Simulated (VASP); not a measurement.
# TaN (P6/mmm) in VASP: a series of runs

Runs on TaN. Level: PBE. Tasks: single point.

Program: VASP 6.6.1. These are calculated values, not measurements. Logs are shortened: lines on timing, memory, paths and dates and some standing lists are left out, and cuts for length are marked.

## Step 1: The cell of the first run

The structure is hexagonal, space group P6/mmm (No. 191). The conventional cell has a = 5.115 Å, b = 5.115 Å, c = 2.869 Å, α = 90.00°, β = 90.00°, γ = 120.00°. Within 3.4 Å of Ta (site symmetry 6/mmm) lie 6 N at 2.56 Å and 14 Ta at 2.87 to 3.28 Å. Ta (site symmetry -6m2) has 6 N at 2.06 Å within 2.7 Å. N (site symmetry mmm) has 6 Ta at 2.06 to 2.56 Å and 4 N at 2.56 Å within 2.7 Å.

## Step 2: Single point, PBE (10.83 Å³/atom)

INCAR reads:

```
SYSTEM = TaN
PREC = Accurate
ENCUT = 520
EDIFF = 1E-7
ISMEAR = -1
SIGMA = 0.03
LREAL = .FALSE.
LASPH = .TRUE.
NELM = 80
ALGO = Normal
ISIF = 2
LWAVE = .FALSE.
LCHARG = .FALSE.
GGA = PE
NBANDS = 33
```

KPOINTS reads:

```
regular mesh
0
G
  5 5 8
  0 0 0
```

POSCAR reads:

```
TaN
1.0
    5.1149231080      0.0000000000      0.0000000000
   -2.5574615540      4.4296533499      0.0000000000
    0.0000000000      0.0000000000      2.8686978849
Ta N
3 3
Direct
    0.0000000000      0.0000000000      0.0000000000
    0.3333333333      0.6666666667      0.5000000000
    0.6666666667      0.3333333333      0.5000000000
    0.5000000000      0.0000000000      0.0000000000
    0.5000000000      0.5000000000      0.0000000000
    0.0000000000      0.5000000000      0.0000000000
```

Potentials or basis: VASP PAW PBE potentials, release 64 (Ta_pv, N).

Run with:

```bash
> cat potpaw_PBE.64/Ta_pv/POTCAR potpaw_PBE.64/N/POTCAR > POTCAR
> mpirun -np 1 vasp_std > vasp.out
```

OUTCAR:

```text
SYSTEM = TaN
   PREC = Accurate
   ENCUT = 520
   EDIFF = 1E-7
   ISMEAR = -1
   LREAL = .FALSE.
   LASPH = .TRUE.
   NELM = 80
   ISIF = 2
   GGA = PE

 ion  position               nearest neighbor table
   1  0.000  0.000  0.000-   5 2.56   6 2.56   6 2.56   5 2.56   4 2.56   4 2.56   3 3.28   3 3.28
                             2 3.28   2 3.28   2 3.28   3 3.28   2 3.28   3 3.28   2 3.28   3 3.28
   2  0.333  0.667  0.500-   4 2.06   4 2.06   6 2.06   6 2.06   5 2.06   5 2.06   3 2.95   3 2.95
                             3 2.95   1 3.28   1 3.28   1 3.28   1 3.28   1 3.28   1 3.28
   3  0.667  0.333  0.500-   4 2.06   4 2.06   6 2.06   6 2.06   5 2.06   5 2.06   2 2.95   2 2.95
                             2 2.95   1 3.28   1 3.28   1 3.28   1 3.28   1 3.28   1 3.28
   4  0.500  0.000  0.000-   2 2.06   3 2.06   2 2.06   3 2.06   1 2.56   1 2.56
   5  0.500  0.500  0.000-   2 2.06   3 2.06   2 2.06   3 2.06   1 2.56   1 2.56
   6  0.000  0.500  0.000-   2 2.06   3 2.06   2 2.06   3 2.06   1 2.56   1 2.56

  LATTYP: Found a hexagonal cell.
 ALAT       =     5.1149231080
 C/A-ratio  =     0.5608486822

  Lattice vectors:

 A1 = (   5.1149231080,   0.0000000000,   0.0000000000)
 A2 = (  -2.5574615540,   4.4296533499,   0.0000000000)
 A3 = (   0.0000000000,   0.0000000000,   2.8686978849)

Analysis of symmetry for initial positions (statically):
=====================================================================
 Subroutine PRICEL returns:
 Original cell was already a primitive cell.

 Routine SETGRP: Setting up the symmetry group for a
 hexagonal supercell.

 Subroutine GETGRP returns: Found 24 space group operations
 (whereof 24 operations were pure point group operations)
 out of a pool of 24 trial point group operations.

The static configuration has the point symmetry D_6h.

Analysis of symmetry for dynamics (positions and initial velocities):
=====================================================================
 Subroutine PRICEL returns:
 Original cell was already a primitive cell.

 Routine SETGRP: Setting up the symmetry group for a
 hexagonal supercell.

 Subroutine GETGRP returns: Found 24 space group operations
 (whereof 24 operations were pure point group operations)
 out of a pool of 24 trial point group operations.

The dynamic configuration has the point symmetry D_6h.

 Subroutine INISYM returns: Found 24 space group operations
 (whereof 24 operations are pure point group operations),
 and found     1 'primitive' translations

----------------------------------------------------------------------------------------

                                     Primitive cell

  volume of cell :      64.9971

  direct lattice vectors                    reciprocal lattice vectors
     5.114923108  0.000000000  0.000000000     0.195506360  0.112875650  0.000000000
    -2.557461554  4.429653350  0.000000000     0.000000000  0.225751299  0.000000000
     0.000000000  0.000000000  2.868697885     0.000000000  0.000000000  0.348590211

  length of vectors
     5.114923108  5.114923108  2.868697885     0.225751299  0.225751299  0.348590211

  position of ions in fractional coordinates (direct lattice)
     0.000000000  0.000000000  0.000000000
     0.333333333  0.666666667  0.500000000
     0.666666667  0.333333333  0.500000000
     0.500000000  0.000000000  0.000000000
     0.500000000  0.500000000  0.000000000
     0.000000000  0.500000000  0.000000000

  ion indices of the primitive-cell ions
   primitive index   ion index
                 1           1
                 2           2
                 3           3
                 4           4
                 5           5
                 6           6

----------------------------------------------------------------------------------------

 KPOINTS: regular mesh

Automatic generation of k-mesh.
 Grid dimensions read from file:
 generate k-points for:    5    5    8

 Generating k-lattice:

  Cartesian coordinates                     Fractional coordinates (reciprocal lattice)
     0.039101272  0.022575130  0.000000000     0.200000000  0.000000000  0.000000000
     0.000000000  0.045150260  0.000000000     0.000000000  0.200000000  0.000000000
     0.000000000  0.000000000  0.043573776     0.000000000  0.000000000  0.125000000

  Length of vectors
     0.045150260  0.045150260  0.043573776

  Shift w.r.t. Gamma in fractional coordinates (k-lattice)
     0.000000000  0.000000000  0.000000000

 Subroutine IBZKPT returns following result:
 ===========================================

 Found     25 irreducible k-points:

 Following reciprocal coordinates:
            Coordinates               Weight
  0.000000  0.000000  0.000000      1.000000
  0.200000  0.000000  0.000000      6.000000
  0.400000  0.000000  0.000000      6.000000
  0.200000  0.200000  0.000000      6.000000
  0.400000  0.200000  0.000000      6.000000
  0.000000  0.000000  0.125000      2.000000
[... 16 lines left out ...]
  0.400000  0.000000  0.500000      6.000000
  0.200000  0.200000  0.500000      6.000000
   k-points           NKPTS =     25   k-points in BZ     NKDIM =     25   number of bands    NBANDS=     33
   number of dos      NEDOS =    301   number of ions     NIONS =      6
   total plane-waves  NPLWV =  38400
   dimension x,y,z NGX =    40 NGY =   40 NGZ =   24
   dimension x,y,z NGXF=    80 NGYF=   80 NGZF=   48
   ions per type =               3   3
   NGX,Y,Z   is equivalent  to a cutoff of  13.00, 13.00, 13.91 a.u.
   NGXF,Y,Z  is equivalent  to a cutoff of  26.00, 26.00, 27.82 a.u.
 SYSTEM =  TaN
   PREC   = accura    normal or accurate (medium, high low for compatibility)
   ISTART =      0    job   : 0-new  1-cont  2-samecut
   ICHARG =      2    charge: 1-file 2-atom 10-const
   ISPIN  =      1    spin polarized calculation?
   LNONCOLLINEAR =      F non collinear calculations
   LSORBIT =      F    spin-orbit coupling
   LASPH  =      T    aspherical Exc in radial PAW
   ENCUT  =  520.0 eV  38.22 Ry    6.18 a.u.   9.51  9.51  5.33*2*pi/ulx,y,z
   NELM   =     80;   NELMIN=  2; NELMDL= -5     # of ELM steps
   EDIFF  = 0.1E-06   stopping-criterion for ELM
   LREAL  =      F    real-space projection
   EDIFFG = 0.1E-05   stopping-criterion for IOM
   NSW    =      0    number of steps for IOM
   IBRION =     -1    ionic relax: 0-MD 1-quasi-New 2-CG
   NFREE  =      0    steps in history (QN), initial steepest desc. (CG)
   ISIF   =      2    stress and relaxation
   ISYM   =      2    0-nonsym 1-usesym 2-fastsym
   POTIM  = 0.5000    time-step for ionic-motion
   TEBEG  =    0.0;   TEEND  =   0.0 temperature during run
   PSTRESS=    0.0 pullay stress
   NELECT =      48.0000    total number of electrons
   NUPDOWN=      -1.0000    fix difference up-down
   EMIN   =  10.00;   EMAX   =-10.00  energy-range for DOS
   EFERMI =   0.00;   METHOD = LEGACY
   ISMEAR =    -1;   SIGMA  =   0.03  broadening in eV -4-tet -1-fermi 0-gaus
   EFERMI_NEDOS =   21; number of points for ismear=-14 and -15
   IALGO  =     38    algorithm
   IMIX   =      4    mixing-type and parameters
     AMIX     =   0.40;   BMIX     =  1.00
     AMIX_MAG =   1.60;   BMIX_MAG =  1.00
  volume/ion in A,a.u.               =      10.83        73.10
  Fermi-wavevector in a.u.,A,eV,Ry     =   1.479758  2.796337 29.792455  2.189684
  Thomas-Fermi vector in A             =   2.593876
   LORBIT       =      0    0 simple, 1 ext, 2 COOP (PROOUT), +10 PAW based schemes
   GGA     = PE    functional components
   LHFCALC =     F    Hartree Fock is set to
   AEXX    =    0.0000 exact exchange contribution
   IVDW    =     0    specifies the selected vdW correction
   LEPSILON=     F    determine dielectric tensor
   LRPA    =     F    only Hartree local field effects (RPA)
 non-spin polarized calculation
  energy-cutoff  :      520.00
  volume of cell :       65.00
 maximum number of plane-waves:      1774
 NGX is ok and might be reduce to    40

 number of electron      47.9999992 magnetization

 Free energy of the ion-electron system (eV)
  ---------------------------------------------------
  ext. energy  EPLUGINS =         0.00000000
  ---------------------------------------------------
  free energy    TOTEN  =       -64.40531227 eV

  energy without entropy =      -64.40188222  energy(sigma->0) =      -64.40359724

 E-fermi :   8.6949     XC(G=0): -13.2780

 val. band max:        8.6316042635   @ k =   0.2000   0.0000   0.3750
 cond. band min:       8.6964376301   @ k =   0.0000   0.0000   0.3750
 fundamental gap:      0.0648333666
 Fermi energy:         8.6948997169

 k-point     1 :       0.0000    0.0000    0.0000
  band No.  band energies     occupation
      1     -27.5420      2.00000
      2     -27.5420      2.00000
      3     -27.1028      2.00000
      4     -27.1028      2.00000
      5     -26.8443      2.00000
      6     -26.7372      2.00000
[... 25 lines left out ...]
     32      12.1341      0.00000
     33      12.1341      0.00000

 k-point     2 :       0.2000    0.0000    0.0000
  band No.  band energies     occupation
      1     -27.5763      2.00000
      2     -27.5226      2.00000
      3     -27.0695      2.00000
      4     -27.0529      2.00000
      5     -26.8303      2.00000
      6     -26.7964      2.00000
[... 25 lines left out ...]
     32      12.2972      0.00000
     33      12.4722      0.00000

 k-point     3 :       0.4000    0.0000    0.0000
  band No.  band energies     occupation
      1     -27.6224      2.00000
      2     -27.4355      2.00000
      3     -27.1394      2.00000
      4     -26.9717      2.00000
      5     -26.8234      2.00000
      6     -26.7979      2.00000
[... 25 lines left out ...]
     32      12.5070      0.00000
     33      12.7236      0.00000

 k-point     4 :       0.2000    0.2000    0.0000
  band No.  band energies     occupation
      1     -27.5977      2.00000
      2     -27.4785      2.00000
      3     -27.1183      2.00000
      4     -26.9846      2.00000
      5     -26.8259      2.00000
      6     -26.8060      2.00000
[... 25 lines left out ...]
     32      12.2972      0.00000
     33      12.5199      0.00000

 k-point     5 :       0.4000    0.2000    0.0000
  band No.  band energies     occupation
      1     -27.6066      2.00000
      2     -27.3902      2.00000
      3     -27.2475      2.00000
      4     -26.9431      2.00000
      5     -26.8025      2.00000
      6     -26.7872      2.00000
[... 604 lines left out ...]
 k-point    22 :       0.2000    0.0000    0.5000
  band No.  band energies     occupation
      1     -27.9073      2.00000
      2     -27.6743      2.00000
      3     -27.3623      2.00000
      4     -27.3181      2.00000
      5     -26.9155      2.00000
      6     -26.8483      2.00000
[... 25 lines left out ...]
     32      13.1923      0.00000
     33      13.6267      0.00000

 k-point    23 :       0.4000    0.0000    0.5000
  band No.  band energies     occupation
      1     -27.8686      2.00000
      2     -27.7288      2.00000
      3     -27.3795      2.00000
      4     -27.2605      2.00000
      5     -26.9848      2.00000
      6     -26.8297      2.00000
[... 25 lines left out ...]
     32      13.0991      0.00000
     33      14.5885      0.00000

 k-point    24 :       0.2000    0.2000    0.5000
  band No.  band energies     occupation
      1     -27.8769      2.00000
      2     -27.7179      2.00000
      3     -27.3904      2.00000
      4     -27.2496      2.00000
      5     -26.9851      2.00000
      6     -26.8283      2.00000
[... 25 lines left out ...]
     32      12.8767      0.00000
     33      14.3961      0.00000

 [... further k-points ...]

------------------------ aborting loop because EDIFF is reached ----------------------------------------

  FORCE on cell =-STRESS in cart. coord.  units (eV):
  Direction    XX          YY          ZZ          XY          YZ          ZX
  --------------------------------------------------------------------------------------
  -------------------------------------------------------------------------------------
  Total        9.9154955      9.9154955     12.6667567      0.0000000     -0.0000000     -0.0000000
  in kB      244.4169613    244.4169613    312.2355488      0.0000000     -0.0000000     -0.0000000
  external PRESSURE =     267.0231571 kB  Pullay stress =       0.0000000 kB

 VOLUME and BASIS-vectors are now :
 -----------------------------------------------------------------------------
  energy-cutoff  :      520.00
  volume of cell :       65.00
      direct lattice vectors                 reciprocal lattice vectors
     5.114923108  0.000000000  0.000000000     0.195506360  0.112875650  0.000000000
    -2.557461554  4.429653350  0.000000000     0.000000000  0.225751299  0.000000000
     0.000000000  0.000000000  2.868697885     0.000000000  0.000000000  0.348590211

 POSITION                                       TOTAL-FORCE (eV/Angst)
 -----------------------------------------------------------------------------------
      0.00000      0.00000      0.00000         0.000000      0.000000     -0.000000
     -0.00000      2.95310      1.43435        -0.000000     -0.000000     -0.000000
      2.55746      1.47655      1.43435         0.000000      0.000000      0.000000
      2.55746      0.00000      0.00000         0.000000      0.000000     -0.000000
      1.27873      2.21483      0.00000         0.000000      0.000000     -0.000000
     -1.27873      2.21483      0.00000         0.000000      0.000000     -0.000000
 -----------------------------------------------------------------------------------
    total drift:                               -0.000000      0.000000     -0.000000

  FREE ENERGIE OF THE ION-ELECTRON SYSTEM (eV)
  ---------------------------------------------------
  free  energy   TOTEN  =       -64.4053122718 eV

  energy  without entropy=      -64.4018822182  energy(sigma->0) =      -64.40359724
```

Run time: 55 s. Hardware: 1 thread of Intel Xeon Platinum 8259CL at 2.50GHz (Skylake/Cascade Lake), shared host; peak memory 0.21 GiB.

Results:

```yaml
Free_energy: -64.4053 eV
Pressure: 26.7 GPa
Band_gap_on_the_k_mesh: zero (bands 24 and 25 overlap by 2.28 eV)
```

Caveat: the stress differs along the axes, from 24 to 31 GPa; spin-orbit coupling is left out, which moves the levels of the heavy elements.

[end of part 1 of 3]

The gap in the log of VASP goes by the Fermi energy; the results here count the filled bands.